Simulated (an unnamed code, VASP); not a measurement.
Two plane-wave programs on KCl

POSCAR

```
KCl
1.0
    0.0000000000      3.1448753854      3.1448753854
    3.1448753854      0.0000000000      3.1448753854
    3.1448753854      3.1448753854      0.0000000000
K Cl
1 1
Direct
    0.0000000000      0.0000000000      0.0000000000
    0.5000000000      0.5000000000      0.5000000000
```

Contents of INCAR.step1:

```
ALGO = Normal ; EDIFF = 1E-5
ENCUT = 520 ; GGA = PE
ISIF = 2 ; ISMEAR = 0
LASPH = True ; LCHARG = False
LREAL = False ; LWAVE = True
NBANDS = 15 ; NELM = 100
PREC = Accurate ; SIGMA = 0.01
```

File INCAR.step2:

```
ALGO = Normal ; EDIFF = 1E-6
ENCUT = 520 ; GGA = PE
HFSCREEN = 0.2079 ; ISIF = 2
ISMEAR = 0 ; ISTART = 1
LASPH = True ; LCHARG = False
LHFCALC = True ; LREAL = False
LWAVE = False ; NBANDS = 15
NELM = 100 ; PREC = Accurate
PRECFOCK = Normal ; SIGMA = 0.01
```

KPOINTS

```
k-points
0
Gamma
  6 6 6
```

Input for the unnamed code:

```yaml
crystal:
  lattice:
    - [0.0, 3.1448753854, 3.1448753854]
    - [3.1448753854, 0.0, 3.1448753854]
    - [3.1448753854, 3.1448753854, 0.0]
  atoms:
    - { symbol: K, position: [0.0, 0.0, 0.0] }
    - { symbol: Cl, position: [0.5, 0.5, 0.5] }
kpoints:
  mp_grid: { grid: [6, 6, 6] }
  band_path:
    path:
      - [0.0, 0.0, 0.0]
      - [0.5, 0.0, 0.5]
      - [0.625, 0.25, 0.625]
      - [0.375, 0.375, 0.75]
      - [0.5, 0.5, 0.5]
      - [0.5, 0.25, 0.75]
    npoints: 1
hamiltonian:
  xc: hse06
scf:
  occupations: { method: fixed }
  n_extra_bands: 4
output:
  forces: true
  stress: true
  eigenvalues: true
```

Alike in both runs: task single point; functional HSE06; k mesh 6 × 6 × 6; no spin polarisation.

|  | VASP | unnamed code |
| --- | --- | --- |
| version | VASP 6.6.1 | unnamed code |
| potentials or method | VASP PAW PBE potentials, release 64 (K_sv, Cl) | plane waves, PAW |
| plane-wave cutoff (eV) | 520 | 420 |
| occupations | gaussian, width 0.01 eV | fixed |
| valence electrons in the cell | 16 | 16 |

|  | VASP | unnamed code | unnamed code less VASP |
| --- | --- | --- | --- |
| gap on the k mesh at the Fermi level (eV) | 6.50 | 6.50 | +0.004 |
| pressure (GPa) | 0.5 | 0.5 | -0.03 |

The unnamed code's warnings: stress exchange threshold loose, stress scf threshold loose.

Run times:

|  | unnamed code | VASP |
| --- | --- | --- |
| wall time | 42 s | not given |
| run on | 2 threads | 1 core |
| processor | AMD EPYC 7R13 (Zen 3) | Intel Xeon Platinum 8259CL (Skylake/Cascade Lake) |
| GPUs | 1 NVIDIA H100 GPU | none |
| launch command | not recorded | `mpirun -np 1 vasp_std > vasp.out` |

Each time is that of a single run on a host shared with other jobs, which can slow it. A run may also have computed things that aren't shown. The unnamed code was a development build.
